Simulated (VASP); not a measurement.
# NbAs2 (C2/m) in VASP: single point with PBEsol

Aim: the single point of NbAs2 with PBEsol.

Program: VASP 6.6.1. These are calculated values, not measurements. Logs are shortened: lines on timing, memory, paths and dates and some standing lists are left out, and cuts for length are marked.

**1. The cell of the first run**

Symmetry: C2/m, No. 12, monoclinic system. The conventional cell has a = 9.333 Å, b = 3.361 Å, c = 7.773 Å, α = 90.00°, β = 119.38°, γ = 90.00°. Nb (site symmetry m) has 8 As at 2.65 to 2.72 Å and 3 Nb at 3.01 to 3.36 Å within 3.5 Å. Within 3.5 Å of As (site symmetry m) lie 5 Nb at 2.69 to 2.72 Å and 9 As at 2.98 to 3.49 Å. Within 3.2 Å of As (site symmetry m) lie 3 As at 2.45 to 2.83 Å and 3 Nb at 2.65 to 2.66 Å.

**2. Single point, PBEsol**

Contents of INCAR:

```
PREC = Accurate
ENCUT = 520
EDIFF = 1E-6
ISMEAR = 0
SIGMA = 0.1
LREAL = False
LASPH = True
NELM = 100
ALGO = Normal
ISIF = 2
LWAVE = False
LCHARG = True
GGA = PS
LELF = True
LVHAR = True
NBANDS = 32
```

Contents of KPOINTS:

```
regular mesh
0
Gamma
  12 12 6
```

Contents of POSCAR:

```
NbAs2
1.0
    4.6665805638     -1.6807068153      0.0010546989
    4.6665805638      1.6807068153      0.0010546989
   -3.8151534235      0.0000000000      6.7721311876
Nb As
2 4
Direct
    0.1568274711      0.1568274711      0.1956157925
    0.8431725289      0.8431725289      0.8043842075
    0.4051883959      0.4051883959      0.1082157617
    0.5948116041      0.5948116041      0.8917842383
    0.8588087624      0.8588087624      0.4717051597
    0.1411912376      0.1411912376      0.5282948403
```

Potentials or basis: VASP PAW PBE potentials, release 64 (Nb_sv, As).

Started as:

```sh
cat potpaw_PBE.64/Nb_sv/POTCAR potpaw_PBE.64/As/POTCAR > POTCAR
mpirun -np 1 vasp_std > vasp.out
```

OUTCAR:

```text
PREC = Accurate
   ENCUT = 520
   EDIFF = 1E-6
   ISMEAR = 0
   LREAL = False
   LASPH = True
   NELM = 100
   ISIF = 2
   GGA = PS

 ion  position               nearest neighbor table
   1  0.157  0.157  0.196-   5 2.65   5 2.65   6 2.66   3 2.69   3 2.69   3 2.72   4 2.72   4 2.72
                             2 3.01
   2  0.843  0.843  0.804-   6 2.65   6 2.65   5 2.66   4 2.69   4 2.69   4 2.72   3 2.72   3 2.72
                             1 3.01
   3  0.405  0.405  0.108-   1 2.69   1 2.69   1 2.72   2 2.72   2 2.72
   4  0.595  0.595  0.892-   2 2.69   2 2.69   2 2.72   1 2.72   1 2.72
   5  0.859  0.859  0.472-   6 2.45   1 2.65   1 2.65   2 2.66   6 2.83   6 2.83
   6  0.141  0.141  0.528-   5 2.45   2 2.65   2 2.65   1 2.66   5 2.83   5 2.83

  LATTYP: Found a base centered monoclinic cell.
 ALAT       =     9.3331613660
 B/A-ratio  =     0.3601580964
 C/A-ratio  =     0.8328204217
 COS(beta)  =    -0.4906339415

  Lattice vectors:

 A1 = (   4.6665805638,  -1.6807068153,   0.0010546989)
 A2 = (   4.6665805638,   1.6807068153,   0.0010546989)
 A3 = (  -3.8151534235,   0.0000000000,   6.7721311876)

Analysis of symmetry for initial positions (statically):
=====================================================================
 Subroutine PRICEL returns:
 Original cell was already a primitive cell.

 Routine SETGRP: Setting up the symmetry group for a
 base centered monoclinic supercell.

 Subroutine GETGRP returns: Found  4 space group operations
 (whereof  4 operations were pure point group operations)
 out of a pool of  4 trial point group operations.

The static configuration has the point symmetry C_2h.

Analysis of symmetry for dynamics (positions and initial velocities):
=====================================================================
 Subroutine PRICEL returns:
 Original cell was already a primitive cell.

 Routine SETGRP: Setting up the symmetry group for a
 base centered monoclinic supercell.

 Subroutine GETGRP returns: Found  4 space group operations
 (whereof  4 operations were pure point group operations)
 out of a pool of  4 trial point group operations.

The dynamic configuration has the point symmetry C_2h.

 Subroutine INISYM returns: Found  4 space group operations
 (whereof  4 operations are pure point group operations),
 and found     1 'primitive' translations

----------------------------------------------------------------------------------------

                                     Primitive cell

  volume of cell :     106.2433

  direct lattice vectors                    reciprocal lattice vectors
     4.666580564 -1.680706815  0.001054699     0.107131193 -0.297493885  0.060353518
     4.666580564  1.680706815  0.001054699     0.107131193  0.297493885  0.060353518
    -3.815153423  0.000000000  6.772131188    -0.000033369  0.000000000  0.147645204

  length of vectors
     4.960015188  4.960015188  7.772847385     0.321904103  0.321904103  0.147645208

  position of ions in fractional coordinates (direct lattice)
     0.156827471  0.156827471  0.195615792
     0.843172529  0.843172529  0.804384207
     0.405188396  0.405188396  0.108215762
     0.594811604  0.594811604  0.891784238
     0.858808762  0.858808762  0.471705160
     0.141191238  0.141191238  0.528294840

  ion indices of the primitive-cell ions
   primitive index   ion index
                 1           1
                 2           2
                 3           3
                 4           4
                 5           5
                 6           6

----------------------------------------------------------------------------------------

 KPOINTS: regular mesh

Automatic generation of k-mesh.
 Grid dimensions read from file:
 generate k-points for:   12   12    6

 Generating k-lattice:

  Cartesian coordinates                     Fractional coordinates (reciprocal lattice)
     0.008927599 -0.024791157  0.005029460     0.083333333  0.000000000  0.000000000
     0.008927599  0.024791157  0.005029460     0.000000000  0.083333333  0.000000000
    -0.000005562  0.000000000  0.024607534    -0.000000000 -0.000000000  0.166666667

  Length of vectors
     0.026825342  0.026825342  0.024607535

  Shift w.r.t. Gamma in fractional coordinates (k-lattice)
     0.000000000  0.000000000  0.000000000

 Subroutine IBZKPT returns following result:
 ===========================================

 Found    242 irreducible k-points:

 Following reciprocal coordinates:
            Coordinates               Weight
  0.000000  0.000000  0.000000      1.000000
  0.083333 -0.000000  0.000000      4.000000
  0.166667  0.000000  0.000000      4.000000
  0.250000  0.000000  0.000000      4.000000
  0.333333  0.000000  0.000000      4.000000
  0.416667 -0.000000  0.000000      4.000000
[... 16 lines left out ...]
  0.500000  0.166667  0.000000      4.000000
 -0.416667  0.166667 -0.000000      4.000000
 [... further k-points ...]
   k-points           NKPTS =    242   k-points in BZ     NKDIM =    242   number of bands    NBANDS=     32
   number of dos      NEDOS =    301   number of ions     NIONS =      6
   total plane-waves  NPLWV =  96000
   dimension x,y,z NGX =    40 NGY =   40 NGZ =   60
   dimension x,y,z NGXF=    80 NGYF=   80 NGZF=  120
   ions per type =               2   4
   NGX,Y,Z   is equivalent  to a cutoff of  13.41, 13.41, 12.83 a.u.
   NGXF,Y,Z  is equivalent  to a cutoff of  26.81, 26.81, 25.67 a.u.
 SYSTEM =  unknown system
   PREC   = accura    normal or accurate (medium, high low for compatibility)
   ISTART =      0    job   : 0-new  1-cont  2-samecut
   ICHARG =      2    charge: 1-file 2-atom 10-const
   ISPIN  =      1    spin polarized calculation?
   LNONCOLLINEAR =      F non collinear calculations
   LSORBIT =      F    spin-orbit coupling
   LASPH  =      T    aspherical Exc in radial PAW
   ENCUT  =  520.0 eV  38.22 Ry    6.18 a.u.   9.22  9.22 14.45*2*pi/ulx,y,z
   NELM   =    100;   NELMIN=  2; NELMDL= -5     # of ELM steps
   EDIFF  = 0.1E-05   stopping-criterion for ELM
   LREAL  =      F    real-space projection
   EDIFFG = 0.1E-04   stopping-criterion for IOM
   NSW    =      0    number of steps for IOM
   IBRION =     -1    ionic relax: 0-MD 1-quasi-New 2-CG
   NFREE  =      0    steps in history (QN), initial steepest desc. (CG)
   ISIF   =      2    stress and relaxation
   ISYM   =      2    0-nonsym 1-usesym 2-fastsym
   POTIM  = 0.5000    time-step for ionic-motion
   TEBEG  =    0.0;   TEEND  =   0.0 temperature during run
   PSTRESS=    0.0 pullay stress
   NELECT =      46.0000    total number of electrons
   NUPDOWN=      -1.0000    fix difference up-down
   EMIN   =  10.00;   EMAX   =-10.00  energy-range for DOS
   EFERMI =   0.00;   METHOD = LEGACY
   ISMEAR =     0;   SIGMA  =   0.10  broadening in eV -4-tet -1-fermi 0-gaus
   EFERMI_NEDOS =   21; number of points for ismear=-14 and -15
   IALGO  =     38    algorithm
   IMIX   =      4    mixing-type and parameters
     AMIX     =   0.40;   BMIX     =  1.00
     AMIX_MAG =   1.60;   BMIX_MAG =  1.00
  volume/ion in A,a.u.               =      17.71       119.49
  Fermi-wavevector in a.u.,A,eV,Ry     =   1.238493  2.340413 20.869508  1.533866
  Thomas-Fermi vector in A             =   2.373016
   LORBIT       =      0    0 simple, 1 ext, 2 COOP (PROOUT), +10 PAW based schemes
   GGA     = PS    functional components
   LHFCALC =     F    Hartree Fock is set to
   AEXX    =    0.0000 exact exchange contribution
   IVDW    =     0    specifies the selected vdW correction
   LEPSILON=     F    determine dielectric tensor
   LRPA    =     F    only Hartree local field effects (RPA)
 non-spin polarized calculation
 Gauss-broadening in eV      SIGMA  =   0.10
  energy-cutoff  :      520.00
  volume of cell :      106.24
 maximum number of plane-waves:      2891
 NGX is ok and might be reduce to    40
   NGX = 19   NGY = 19   NGZ = 29

 number of electron      46.0000000 magnetization

 Free energy of the ion-electron system (eV)
  ---------------------------------------------------
  ext. energy  EPLUGINS =         0.00000000
  ---------------------------------------------------
  free energy    TOTEN  =       -45.89315490 eV

  energy without entropy =      -45.89023653  energy(sigma->0) =      -45.89169571

 E-fermi :   8.3333     XC(G=0): -11.5815

 val. band max:        8.3241189171   @ k =  -0.4167   0.4167   0.3333
 cond. band min:       8.3341277240   @ k =   0.0833  -0.0000   0.5000
 fundamental gap:      0.0100088070
 Fermi energy:         8.3333395034

 k-point     1 :       0.0000    0.0000    0.0000
  band No.  band energies     occupation
      1     -46.5035      2.00000
      2     -46.4720      2.00000
      3     -22.8012      2.00000
      4     -22.6794      2.00000
      5     -22.6425      2.00000
      6     -22.5423      2.00000
[... 24 lines left out ...]
     31      13.0870      0.00000
     32      13.5496      0.00000

 k-point     2 :       0.0833   -0.0000    0.0000
  band No.  band energies     occupation
      1     -46.5023      2.00000
      2     -46.4710      2.00000
      3     -22.7976      2.00000
      4     -22.6783      2.00000
      5     -22.6404      2.00000
      6     -22.5593      2.00000
[... 24 lines left out ...]
     31      12.7880      0.00000
     32      13.3756      0.00000
[... 733 lines left out ...]
     31      12.7872      0.00000
     32      13.0903      0.00000

 k-point    24 :      -0.4167    0.1667   -0.0000
  band No.  band energies     occupation
      1     -46.4874      2.00000
      2     -46.4576      2.00000
      3     -22.7762      2.00000
      4     -22.7478      2.00000
      5     -22.7206      2.00000
      6     -22.6676      2.00000
[... 24 lines left out ...]
     31      12.7147      0.00000
     32      12.9844      0.00000

 [... further k-points ...]

------------------------ aborting loop because EDIFF is reached ----------------------------------------

  FORCE on cell =-STRESS in cart. coord.  units (eV):
  Direction    XX          YY          ZZ          XY          YZ          ZX
  --------------------------------------------------------------------------------------
  -------------------------------------------------------------------------------------
  Total        0.1907108      0.0740638      0.0701243      0.0000000      0.0000000      0.0017038
  in kB        2.8759703      1.1169017      1.0574935      0.0000000      0.0000000      0.0256937
  external PRESSURE =       1.6834552 kB  Pullay stress =       0.0000000 kB

 VOLUME and BASIS-vectors are now :
 -----------------------------------------------------------------------------
  energy-cutoff  :      520.00
  volume of cell :      106.24
      direct lattice vectors                 reciprocal lattice vectors
     4.666580564 -1.680706815  0.001054699     0.107131193 -0.297493885  0.060353518
     4.666580564  1.680706815  0.001054699     0.107131193  0.297493885  0.060353518
    -3.815153423  0.000000000  6.772131188    -0.000033369  0.000000000  0.147645204

 POSITION                                       TOTAL-FORCE (eV/Angst)
 -----------------------------------------------------------------------------------
      0.71739      0.00000      1.32507        -0.000419      0.000000     -0.001438
      4.80062      0.00000      5.44917         0.000419      0.000000      0.001438
      3.36883      0.00000      0.73371        -0.009105      0.000000      0.008320
      2.14918      0.00000      6.04053         0.009105      0.000000     -0.008320
      6.21577      0.00000      3.19626        -0.024621      0.000000     -0.006104
     -0.69777      0.00000      3.57798         0.024621      0.000000      0.006104
 -----------------------------------------------------------------------------------
    total drift:                               -0.000000      0.000000      0.000000

  FREE ENERGIE OF THE ION-ELECTRON SYSTEM (eV)
  ---------------------------------------------------
  free  energy   TOTEN  =       -45.8931548968 eV

  energy  without entropy=      -45.8902365297  energy(sigma->0) =      -45.89169571
```

Run time: 12 min. Hardware: 1 thread of AMD EPYC 9R45 (Zen 5), shared host; peak memory 0.76 GiB.

What came out:

```yaml
Free_energy: -45.8932 eV
Pressure: 0.2 GPa
Largest_force: 0.025 eV/Å
Band_gap_on_the_k_mesh: zero (band 23 reaches 8.45 eV, above the bottom of band 24 at 8.12 eV)
```

Forces in eV/Å, atoms in the order of the input:
```
Nb   0.000  0.000 -0.001
Nb   0.000  0.000  0.001
As  -0.009  0.000  0.008
As   0.009  0.000 -0.008
As  -0.025  0.000 -0.006
As   0.025  0.000  0.006
```

Stress tensor (GPa, compression positive):
```
0.29 0.00 0.00
0.00 0.11 0.00
0.00 0.00 0.11
```

Caveat: the PAW data sets were made with another functional, which shifts forces and pressure a little.
